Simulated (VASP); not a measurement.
A run of VASP 6.6.1 is set up as follows.

The input INCAR:

```
PREC = Accurate ; ENCUT = 520
EDIFF = 1E-6 ; ISMEAR = 0
SIGMA = 0.02 ; LREAL = False
LASPH = True ; NELM = 150
ALGO = Normal ; ISIF = 2
LWAVE = False ; LCHARG = False
LMAXMIX = 4 ; LDAU = True
LDAUTYPE = 2 ; LDAUL = 2 -1
LDAUU = 3.32 0 ; LDAUJ = 0 0
LDAUPRINT = 1 ; GGA = PE
NBANDS = 14
```

KPOINTS

```
Automatic mesh
0
Gamma
  12 12 12
```

The input POSCAR:

```
CoO
1.0
   -1.4876192741      1.4876192741      2.0787701130
    1.4876192741     -1.4876192741      2.0787701130
    1.4876192741      1.4876192741     -2.0787701130
Co O
1 1
Direct
    0.0000000000      0.0000000000      0.0000000000
    0.5000000000      0.5000000000      0.0000000000
```

Potentials or basis: VASP PAW PBE potentials, release 64 (Co, O).

Command:

```bash
$ cat potpaw_PBE.64/Co/POTCAR potpaw_PBE.64/O/POTCAR > POTCAR
$ mpirun -np 1 vasp_std > vasp.out
```

**Question.** Predict the band gap on the k mesh.

**Answer.** Zero (an odd number of electrons rules out a gap without spin polarisation).

**Question.** Predict the pressure.

**Answer.** -12.9 GPa.

Stress tensor (GPa, compression positive):
```
-13.11   0.00   0.00
  0.00 -13.11   0.00
  0.00   0.00 -12.53
```

Caveat: the cell stands under tension; an odd number of electrons without spin polarisation forces a metal; a magnetic or distorted state may lie lower; the run has no spin polarisation; U without spin polarisation on a metal has little footing. Spin polarisation is off, so any magnetic state and its effect on volume and gap are missing.

The PBE+U single point behind this (2 atoms in its input) took 18 s of wall time on one MPI rank of Intel Xeon 6975P-C (Granite Rapids). The host was shared with other jobs, which can slow a run.
